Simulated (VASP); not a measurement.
Input of a VASP 6.6.1 run:

File INCAR:

```
SYSTEM = ZrS2
  PREC = Accurate
  ENCUT = 400
  EDIFF = 1E-6
  ISMEAR = -1
  SIGMA = 0.05
  LREAL = .False.
  LASPH = .True.
  NELM = 120
  ALGO = Normal
  ISIF = 2
  LWAVE = .False.
  LCHARG = .False.
  GGA = CA
  NBANDS = 127
  GGA_COMPAT = .False.
  NELMDL = -8
```

File KPOINTS:

```
Automatic mesh
0
Gamma
  1 1 1
  0 0 0
```

The input POSCAR:

```
ZrS2
1.0
   11.0400000000      0.0000000000      0.0000000000
   -5.5200000000      9.5609200000      0.0000000000
    0.0000000000      0.0000000000     13.9000000000
Zr S
9 18
Direct
    0.0054986375     -0.0006693916      0.1783669065
    0.0033137948      0.3257217925      0.1877338129
    0.0069106294      0.6725712588      0.1629424460
    0.3326309615     -0.0019663380      0.1783884892
    0.3395264657      0.3406471344      0.1716978417
    0.3298312840      0.6645176406      0.1915755396
    0.6657889687     -0.0003242366      0.1621798561
    0.6832578737      0.3403019793      0.1809928058
    0.6653195506      0.6706572171      0.1758417266
    0.2189589136      0.1060881170      0.2825899281
    0.0956457267      0.2245704388      0.0733741007
    0.2175509508      0.4305548002      0.2858345324
    0.1163704976      0.5526141836      0.0793597122
    0.2050719655      0.7783142208      0.2830215827
    0.1118880908      0.8960225585      0.0643309353
    0.5544468637      0.1038393795      0.2711726619
    0.4388354258      0.2205331704      0.0724964029
    0.5495043092      0.4380122415      0.2794892086
    0.4422602326      0.5666400305      0.0716474820
    0.5579127768      0.7842132347      0.2819712230
    0.4247535168      0.8724055844      0.0821007194
    0.8682625886      0.0997498149      0.2785899281
    0.7763154741      0.2287541366      0.0712086331
    0.8973370096      0.4549457584      0.2780503597
    0.7678143814      0.5465164440      0.0756043165
    0.8861280940      0.7778540140      0.2634028777
    0.7796588092      0.8857306619      0.0687553957
```

Potentials or basis: VASP PAW LDA potentials, release 64 (Zr_sv, S).

Command:

```sh
$ cat potpaw_LDA.64/Zr_sv/POTCAR potpaw_LDA.64/S/POTCAR > POTCAR
$ mpirun -np 1 vasp_gam > vasp.out
```

**Question.** What does it give for the largest force?

**Answer.** 1.024 eV/Å.

Forces in eV/Å, atoms in the order of the input:
```
Zr   0.081  0.698 -0.384
Zr  -0.163  0.045 -0.273
Zr   0.274 -0.275 -0.234
Zr  -0.001  0.915 -0.096
Zr   0.796 -0.334 -0.371
Zr   0.134  0.139  0.055
Zr   0.175  0.242 -0.076
Zr  -0.480 -0.278  0.071
Zr  -0.382 -0.265 -0.221
S   -0.356  0.121 -0.718
S    0.475 -0.198  0.432
S   -0.027  0.361 -0.168
S   -0.182 -0.044  0.216
S    0.245 -0.250 -0.460
S   -0.119 -0.129  0.675
S   -0.143  0.122 -0.005
S   -0.268 -0.112  0.738
S   -0.309  0.258 -0.552
S   -0.127 -0.531  0.866
S    0.084 -0.299 -0.524
S    0.245  0.013 -0.250
S    0.377  0.088 -0.345
S    0.203 -0.333  0.372
S   -0.371 -0.055 -0.103
S   -0.012  0.312  0.044
S    0.236 -0.154  0.953
S   -0.387 -0.058  0.358
```

Caveat: the k points lie up to 0.66 Å⁻¹ apart; there is no dipole correction, which matters where the two faces differ.

Run time: the LDA single point behind this (27 atoms in its input) needed 2.8 min (wall time) on one MPI rank of Intel Xeon 6975P-C (Granite Rapids). The host was shared, so the time is rough.
